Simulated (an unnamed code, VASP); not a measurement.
SnS2: VASP beside the unnamed code

The input POSCAR:

```
SnS2
1.0
    3.6607565998      0.0000000000      0.0000000000
   -1.8303782999      3.1703082125      0.0000000000
    0.0000000000      0.0000000000      5.9617937781
Sn S
1 2
Direct
    0.0000000000      0.0000000000      0.0000000000
    0.3333333333      0.6666666667      0.2455909578
    0.6666666667      0.3333333333      0.7544090422
```

File INCAR.step1:

```
SYSTEM = SnS2
PREC = Accurate
ENCUT = 400
EDIFF = 1E-5
ISMEAR = 0
SIGMA = 0.01
LREAL = .FALSE.
LASPH = .TRUE.
NELM = 120
ALGO = Normal
ISIF = 2
LWAVE = .TRUE.
LCHARG = .FALSE.
NBANDS = 20
GGA = PE
GGA_COMPAT = .FALSE.
KPAR = 4
```

Contents of INCAR.step2:

```
SYSTEM = SnS2
PREC = Accurate
ENCUT = 400
EDIFF = 1E-6
ISMEAR = 0
SIGMA = 0.01
LREAL = .FALSE.
LASPH = .TRUE.
NELM = 120
ALGO = Normal
ISIF = 2
LWAVE = .FALSE.
LCHARG = .FALSE.
GGA = PE
LHFCALC = .TRUE.
HFSCREEN = 0.2079
PRECFOCK = Normal
NBANDS = 20
ISTART = 1
GGA_COMPAT = .FALSE.
KPAR = 4
```

KPOINTS

```
Automatic mesh
0
G
  6 6 4
  0 0 0
```

Input for the unnamed code:

```yaml
crystal:
  lattice:
    - [3.6607565998, 0.0, 0.0]
    - [-1.8303782999, 3.1703082125, 0.0]
    - [0.0, 0.0, 5.9617937781]
  atoms:
    - { symbol: Sn, position: [0.0, 0.0, 0.0] }
    - { symbol: S, position: [0.3333333333, 0.6666666667, 0.2455909578] }
    - { symbol: S, position: [0.6666666667, 0.3333333333, 0.7544090422] }
kpoints:
  mp_grid: { grid: [6, 6, 4] }
  band_path:
    path:
      - [0.0, 0.0, 0.0]
      - [0.5, 0.0, 0.0]
      - [0.3333333333, 0.3333333333, 0.0]
      - [0.0, 0.0, 0.5]
      - [0.5, 0.0, 0.5]
      - [0.3333333333, 0.3333333333, 0.5]
      - [-0.078125, 0.15625, 0.0]
      - [0.0, 0.463542, 0.322917]
      - [0.0, -0.5, 0.25]
    npoints: 1
hamiltonian:
  xc: hse06
scf:
  occupations: { method: fixed }
  n_extra_bands: 4
output:
  forces: true
  stress: true
  eigenvalues: true
```

Alike in both runs: task single point; functional HSE06; k mesh 6 × 6 × 4; no spin polarisation.

|  | VASP | unnamed code |
| --- | --- | --- |
| version | VASP 6.6.1 | unnamed code |
| potentials or method | VASP PAW PBE potentials, release 64 (Sn_d, S) | plane waves, PAW |
| plane-wave cutoff (eV) | 400 | 420 |
| occupations | gaussian, width 0.01 eV | fixed |
| valence electrons in the cell | 26 | 26 |

|  | VASP | unnamed code | unnamed code less VASP |
| --- | --- | --- | --- |
| gap on the k mesh at the Fermi level (eV) | 2.40 | 2.39 | -0.009 |
| pressure (GPa) | -0.3 | -0.1 | +0.19 |
| rms of the force components (eV/Å) | 0.128 | 0.123 | -0.0051 |

Atom by atom the forces differ by 0.005 eV/Å (rms over components). The unnamed code's warnings: stress exchange threshold loose, stress scf threshold loose.

Cost of the runs:

|  | VASP | unnamed code |
| --- | --- | --- |
| wall time | not given | 197 s |
| run on | 4 cores (one MPI rank each) | 2 threads |
| processor | AMD EPYC 7R43 (Zen 3) | Arm Neoverse N1 |
| launch command | `mpirun -np 4 vasp_std > vasp.out` | `dft run input.yaml --threads 2 --pin off --max-ram 2211MiB --backend cpu --events-out ev --progress --plain --runs-dir out` |

Each time is that of a single run on a host shared with other jobs, which can slow it. A run may also have computed things that aren't shown. The unnamed code was a development build.
